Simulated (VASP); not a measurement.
# LiRe2H3 (P6/mmm) in VASP: single point with PBE

Aim: the single point of LiRe2H3 with PBE.

Program: VASP 6.6.1. These are calculated values, not measurements. Logs are shortened: lines on timing, memory, paths and dates and some standing lists are left out, and cuts for length are marked.

## 1. The cell of the first run

The structure is hexagonal, space group P6/mmm (No. 191). The conventional cell has a = 4.609 Å, b = 4.609 Å, c = 2.898 Å, α = 90.00°, β = 90.00°, γ = 120.00°. Within 3.1 Å of Li (site symmetry 6/mmm) lie 6 H at 2.30 Å and 2 Li at 2.90 Å and 12 Re at 3.03 Å. Within 2.7 Å of Re (site symmetry -6m2) lie 6 H at 1.97 Å and 3 Re at 2.66 Å. H (site symmetry mmm) has 4 Re at 1.97 Å and 2 Li at 2.30 Å and 4 H at 2.30 Å within 2.6 Å.

The cell was generated, and may not be a known phase.

## 2. Single point, PBE

INCAR reads:

```
SYSTEM = LiRe2H3
PREC = Accurate ; ENCUT = 880
EDIFF = 1E-6 ; ISMEAR = 0
SIGMA = 0.1 ; LREAL = .FALSE.
LASPH = .TRUE. ; NELM = 120
ALGO = Normal ; ISIF = 2
LWAVE = .FALSE. ; LCHARG = .TRUE.
GGA = PE ; LELF = .TRUE.
LVHAR = .TRUE. ; NBANDS = 27
GGA_COMPAT = .FALSE.
```

KPOINTS reads:

```
Automatic mesh
0
G
  12 12 12
  0 0 0
```

POSCAR reads:

```
LiRe2H3
1.0
    4.6089543185      0.0000000000      0.0000000000
   -2.3044771593      3.9914715247      0.0000000000
    0.0000000000      0.0000000000      2.8983881794
Li Re H
1 2 3
Direct
    0.0000000000      0.0000000000      0.5000000000
    0.6666666667      0.3333333333      0.0000000000
    0.3333333333      0.6666666667      0.0000000000
    0.5000000000      0.5000000000      0.5000000000
    0.5000000000      0.0000000000      0.5000000000
    0.0000000000      0.5000000000      0.5000000000
```

Potentials or basis: VASP PAW PBE potentials, release 64 (Li_sv, Re_sv_GW, H).

On the command line:

```sh
> cat potpaw_PBE.64/Li_sv/POTCAR potpaw_PBE.64/Re_sv_GW/POTCAR potpaw_PBE.64/H/POTCAR > POTCAR
> mpirun -np 1 vasp_std > vasp.out
```

OUTCAR:

```text
SYSTEM = LiRe2H3
   PREC = Accurate
   ENCUT = 880
   EDIFF = 1E-6
   ISMEAR = 0
   LREAL = .FALSE.
   LASPH = .TRUE.
   NELM = 120
   ISIF = 2
   GGA = PE

 ion  position               nearest neighbor table
   1  0.000  0.000  0.500-
   2  0.667  0.333  0.000-   6 1.97   6 1.97   5 1.97   5 1.97   4 1.97   4 1.97   3 2.66   3 2.66
                             3 2.66
   3  0.333  0.667  0.000-   6 1.97   6 1.97   5 1.97   5 1.97   4 1.97   4 1.97   2 2.66   2 2.66
                             2 2.66
   4  0.500  0.500  0.500-   2 1.97   3 1.97   2 1.97   3 1.97
   5  0.500  0.000  0.500-   2 1.97   3 1.97   2 1.97   3 1.97
   6  0.000  0.500  0.500-   2 1.97   3 1.97   2 1.97   3 1.97

  LATTYP: Found a hexagonal cell.
 ALAT       =     4.6089543185
 C/A-ratio  =     0.6288602531

  Lattice vectors:

 A1 = (   4.6089543185,   0.0000000000,   0.0000000000)
 A2 = (  -2.3044771593,   3.9914715247,   0.0000000000)
 A3 = (   0.0000000000,   0.0000000000,   2.8983881794)

Analysis of symmetry for initial positions (statically):
=====================================================================
 Subroutine PRICEL returns:
 Original cell was already a primitive cell.

 Routine SETGRP: Setting up the symmetry group for a
 hexagonal supercell.

 Subroutine GETGRP returns: Found 24 space group operations
 (whereof 24 operations were pure point group operations)
 out of a pool of 24 trial point group operations.

The static configuration has the point symmetry D_6h.

Analysis of symmetry for dynamics (positions and initial velocities):
=====================================================================
 Subroutine PRICEL returns:
 Original cell was already a primitive cell.

 Routine SETGRP: Setting up the symmetry group for a
 hexagonal supercell.

 Subroutine GETGRP returns: Found 24 space group operations
 (whereof 24 operations were pure point group operations)
 out of a pool of 24 trial point group operations.

The dynamic configuration has the point symmetry D_6h.

 Subroutine INISYM returns: Found 24 space group operations
 (whereof 24 operations are pure point group operations),
 and found     1 'primitive' translations

----------------------------------------------------------------------------------------

                                     Primitive cell

  volume of cell :      53.3202

  direct lattice vectors                    reciprocal lattice vectors
     4.608954319  0.000000000  0.000000000     0.216968955  0.125267084  0.000000000
    -2.304477159  3.991471525  0.000000000     0.000000000  0.250534169  0.000000000
     0.000000000  0.000000000  2.898388179     0.000000000  0.000000000  0.345019348

  length of vectors
     4.608954319  4.608954319  2.898388179     0.250534169  0.250534169  0.345019348

  position of ions in fractional coordinates (direct lattice)
     0.000000000  0.000000000  0.500000000
     0.666666667  0.333333333  0.000000000
     0.333333333  0.666666667  0.000000000
     0.500000000  0.500000000  0.500000000
     0.500000000  0.000000000  0.500000000
     0.000000000  0.500000000  0.500000000

  ion indices of the primitive-cell ions
   primitive index   ion index
                 1           1
                 2           2
                 3           3
                 4           4
                 5           5
                 6           6

----------------------------------------------------------------------------------------

 KPOINTS: Automatic mesh

Automatic generation of k-mesh.
 Grid dimensions read from file:
 generate k-points for:   12   12   12

 Generating k-lattice:

  Cartesian coordinates                     Fractional coordinates (reciprocal lattice)
     0.018080746  0.010438924  0.000000000     0.083333333  0.000000000  0.000000000
     0.000000000  0.020877847  0.000000000     0.000000000  0.083333333  0.000000000
     0.000000000  0.000000000  0.028751612     0.000000000  0.000000000  0.083333333

  Length of vectors
     0.020877847  0.020877847  0.028751612

  Shift w.r.t. Gamma in fractional coordinates (k-lattice)
     0.000000000  0.000000000  0.000000000

 Subroutine IBZKPT returns following result:
 ===========================================

 Found    133 irreducible k-points:

 Following reciprocal coordinates:
            Coordinates               Weight
  0.000000  0.000000  0.000000      1.000000
  0.083333  0.000000  0.000000      6.000000
  0.166667 -0.000000  0.000000      6.000000
  0.250000  0.000000  0.000000      6.000000
  0.333333  0.000000  0.000000      6.000000
  0.416667  0.000000  0.000000      6.000000
[... 16 lines left out ...]
  0.250000  0.000000  0.083333     12.000000
  0.333333  0.000000  0.083333     12.000000
 [... further k-points ...]
   k-points           NKPTS =    133   k-points in BZ     NKDIM =    133   number of bands    NBANDS=     27
   number of dos      NEDOS =    301   number of ions     NIONS =      6
   total plane-waves  NPLWV =  64512
   dimension x,y,z NGX =    48 NGY =   48 NGZ =   28
   dimension x,y,z NGXF=    96 NGYF=   96 NGZF=   56
   ions per type =               1   2   3
   NGX,Y,Z   is equivalent  to a cutoff of  17.31, 17.31, 16.06 a.u.
   NGXF,Y,Z  is equivalent  to a cutoff of  34.63, 34.63, 32.12 a.u.
 SYSTEM =  LiRe2H3
   PREC   = accura    normal or accurate (medium, high low for compatibility)
   ISTART =      0    job   : 0-new  1-cont  2-samecut
   ICHARG =      2    charge: 1-file 2-atom 10-const
   ISPIN  =      1    spin polarized calculation?
   LNONCOLLINEAR =      F non collinear calculations
   LSORBIT =      F    spin-orbit coupling
   LASPH  =      T    aspherical Exc in radial PAW
   ENCUT  =  880.0 eV  64.68 Ry    8.04 a.u.  11.15 11.15  7.01*2*pi/ulx,y,z
   NELM   =    120;   NELMIN=  2; NELMDL= -5     # of ELM steps
   EDIFF  = 0.1E-05   stopping-criterion for ELM
   LREAL  =      F    real-space projection
   EDIFFG = 0.1E-04   stopping-criterion for IOM
   NSW    =      0    number of steps for IOM
   IBRION =     -1    ionic relax: 0-MD 1-quasi-New 2-CG
   NFREE  =      0    steps in history (QN), initial steepest desc. (CG)
   ISIF   =      2    stress and relaxation
   ISYM   =      2    0-nonsym 1-usesym 2-fastsym
   POTIM  = 0.5000    time-step for ionic-motion
   TEBEG  =    0.0;   TEEND  =   0.0 temperature during run
   PSTRESS=    0.0 pullay stress
   NELECT =      36.0000    total number of electrons
   NUPDOWN=      -1.0000    fix difference up-down
   EMIN   =  10.00;   EMAX   =-10.00  energy-range for DOS
   EFERMI =   0.00;   METHOD = LEGACY
   ISMEAR =     0;   SIGMA  =   0.10  broadening in eV -4-tet -1-fermi 0-gaus
   EFERMI_NEDOS =   21; number of points for ismear=-14 and -15
   IALGO  =     38    algorithm
   IMIX   =      4    mixing-type and parameters
     AMIX     =   0.40;   BMIX     =  1.00
     AMIX_MAG =   1.60;   BMIX_MAG =  1.00
  volume/ion in A,a.u.               =       8.89        59.97
  Fermi-wavevector in a.u.,A,eV,Ry     =   1.436189  2.714004 28.063915  2.062640
  Thomas-Fermi vector in A             =   2.555405
   LORBIT       =      0    0 simple, 1 ext, 2 COOP (PROOUT), +10 PAW based schemes
   GGA     = PE    functional components
   LHFCALC =     F    Hartree Fock is set to
   AEXX    =    0.0000 exact exchange contribution
   IVDW    =     0    specifies the selected vdW correction
   LEPSILON=     F    determine dielectric tensor
   LRPA    =     F    only Hartree local field effects (RPA)
 non-spin polarized calculation
 Gauss-broadening in eV      SIGMA  =   0.10
  energy-cutoff  :      880.00
  volume of cell :       53.32
 maximum number of plane-waves:      3183
 NGX is ok and might be reduce to    48

 number of electron      35.9999999 magnetization

 Free energy of the ion-electron system (eV)
  ---------------------------------------------------
  ext. energy  EPLUGINS =         0.00000000
  ---------------------------------------------------
  free energy    TOTEN  =       -38.22506872 eV

  energy without entropy =      -38.21207009  energy(sigma->0) =      -38.21856941

 E-fermi :   8.1441     XC(G=0): -11.8943

 val. band max:        8.1240047978   @ k =   0.3333   0.2500   0.0833
 cond. band min:       8.1475186971   @ k =   0.2500   0.2500   0.5000
 fundamental gap:      0.0235138993
 Fermi energy:         8.1440500182

 k-point     1 :       0.0000    0.0000    0.0000
  band No.  band energies     occupation
      1     -71.8828      2.00000
      2     -71.7927      2.00000
      3     -37.3676      2.00000
      4     -34.0107      2.00000
      5     -34.0107      2.00000
      6     -33.5971      2.00000
[... 19 lines left out ...]
     26      15.9831      0.00000
     27      17.3313      0.00000

 k-point     2 :       0.0833    0.0000    0.0000
  band No.  band energies     occupation
      1     -71.8814      2.00000
      2     -71.7941      2.00000
      3     -37.3676      2.00000
      4     -34.0140      2.00000
      5     -34.0031      2.00000
      6     -33.5951      2.00000
[... 19 lines left out ...]
     26      15.8364      0.00000
     27      17.5022      0.00000

 k-point     3 :       0.1667   -0.0000    0.0000
  band No.  band energies     occupation
      1     -71.8775      2.00000
      2     -71.7980      2.00000
      3     -37.3677      2.00000
      4     -34.0227      2.00000
      5     -33.9811      2.00000
      6     -33.5892      2.00000
[... 594 lines left out ...]
      1     -71.8700      2.00000
      2     -71.8029      2.00000
      3     -37.3671      2.00000
      4     -34.0303      2.00000
      5     -33.9440      2.00000
      6     -33.6105      2.00000
[... 19 lines left out ...]
     26      15.5544      0.00000
     27      17.6345      0.00000

 k-point    24 :       0.3333    0.0000    0.0833
  band No.  band energies     occupation
      1     -71.8624      2.00000
      2     -71.8105      2.00000
      3     -37.3672      2.00000
      4     -34.0414      2.00000
      5     -33.9048      2.00000
      6     -33.5989      2.00000
[... 19 lines left out ...]
     26      15.8704      0.00000
     27      18.3016      0.00000

 [... further k-points ...]

------------------------ aborting loop because EDIFF is reached ----------------------------------------

  FORCE on cell =-STRESS in cart. coord.  units (eV):
  Direction    XX          YY          ZZ          XY          YZ          ZX
  --------------------------------------------------------------------------------------
  -------------------------------------------------------------------------------------
  Total       -0.0438464     -0.0438464     -0.0449651      0.0000000     -0.0000000      0.0000000
  in kB       -1.3175069     -1.3175069     -1.3511212      0.0000000     -0.0000000      0.0000000
  external PRESSURE =      -1.3287117 kB  Pullay stress =       0.0000000 kB

 VOLUME and BASIS-vectors are now :
 -----------------------------------------------------------------------------
  energy-cutoff  :      880.00
  volume of cell :       53.32
      direct lattice vectors                 reciprocal lattice vectors
     4.608954319  0.000000000  0.000000000     0.216968955  0.125267084  0.000000000
    -2.304477159  3.991471525  0.000000000     0.000000000  0.250534169  0.000000000
     0.000000000  0.000000000  2.898388179     0.000000000  0.000000000  0.345019348

 POSITION                                       TOTAL-FORCE (eV/Angst)
 -----------------------------------------------------------------------------------
      0.00000      0.00000      1.44919        -0.000000      0.000000      0.000000
      2.30448      1.33049      0.00000         0.000000      0.000000      0.000000
     -0.00000      2.66098      0.00000         0.000000      0.000000      0.000000
      1.15224      1.99574      1.44919        -0.000000      0.000000      0.000000
      2.30448      0.00000      1.44919        -0.000000      0.000000      0.000000
     -1.15224      1.99574      1.44919        -0.000000      0.000000      0.000000
 -----------------------------------------------------------------------------------
    total drift:                               -0.000000      0.000000      0.000000

  FREE ENERGIE OF THE ION-ELECTRON SYSTEM (eV)
  ---------------------------------------------------
  free  energy   TOTEN  =       -38.2250687247 eV

  energy  without entropy=      -38.2120700895  energy(sigma->0) =      -38.21856941
```

Wall time 6.3 min (1 thread of Intel Xeon Platinum 8259CL at 2.50GHz (Skylake/Cascade Lake), shared host); peak memory 0.53 GiB.

Results:

```yaml
Free_energy: -38.2251 eV
Pressure: -0.1 GPa
Band_gap_on_the_k_mesh: zero (bands 18 and 19 overlap by 2.28 eV)
```

Caveat: spin-orbit coupling is left out, which moves the levels of the heavy elements.

The gap in the log of VASP goes by the Fermi energy; the results here count the filled bands.